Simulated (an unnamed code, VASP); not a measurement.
Two plane-wave programs on VMoS4

```xyz
6
Lattice="2.0669 -6.4578 0.0000 2.0669 6.4578 0.0000 0.0000 0.0000 4.1346" Properties=species:S:1:pos:R:3 pbc="T T T"
V     0.0000    0.0000    0.0000
Mo    2.0669    0.0000    2.0673
S     2.0669   -1.4396    0.0000
S     2.0669    5.0179    2.0673
S     2.0669   -5.0179    2.0673
S     2.0669    1.4396    0.0000
```

Change from the starting cell: species swapped into the DyYC4 type (Cmmm, No. 65).

Alike in both runs: functional PBE; k mesh 4 × 4 × 4; occupations gaussian, width 0.1 eV; collinear spin.

The unnamed code relaxed the structure, and its values are those at the end. VASP's run is a single point on that final structure, the one shown.

|  | VASP | unnamed code |
| --- | --- | --- |
| version | VASP 6.6.1 | unnamed code |
| potentials or method | VASP PAW PBE potentials, release 64 (V_sv, Mo_sv, S) | scalar-relativistic, plane waves, PAW |
| plane-wave cutoff (eV) | 520 | 420 |
| valence electrons in the cell | 51 | 51 |

```csv
,VASP,unnamed code,unnamed code less VASP
gap on the k mesh at the Fermi level (eV),none,none,-
pressure (GPa),0.0,0.1,+0.06
rms of the force components (eV/Å),0.003,0.000,-0.0030
net moment per atom (μB),0.02,0.02,0.000
size of the moment on the site where the two differ most (μB),0.38,0.31,-0.070
```

Site moments also hang on the region over which each program counts them. A gap of «none» marks a metal or a gap that the smearing closes. The functional is the same, so the differences come from potentials, cutoffs and numerics. The unnamed code's warnings: cell relax basis refresh, seeded moment not kept.

The k mesh is coarse, so the values compare programs but aren't converged.

How long it took:

|  | unnamed code | VASP |
| --- | --- | --- |
| wall time | 12 min | not given |
| run on | 1 thread | 1 core |
| processor | Intel Xeon at 2.5 GHz (Skylake/Cascade Lake) | Intel Xeon 6975P-C (Granite Rapids) |
| launch command | `dft run input.yaml --threads 1 --pin off --max-ram 2560MiB --backend cpu --events-out ev --progress --plain --runs-dir out` | `mpirun -np 1 vasp_std > vasp.out` |

Each time is that of a single run on a host shared with other jobs, which can slow it. The unnamed code's time covers its whole relaxation, of 27 steps. The unnamed code was a development build. These times show the scale of the cost.
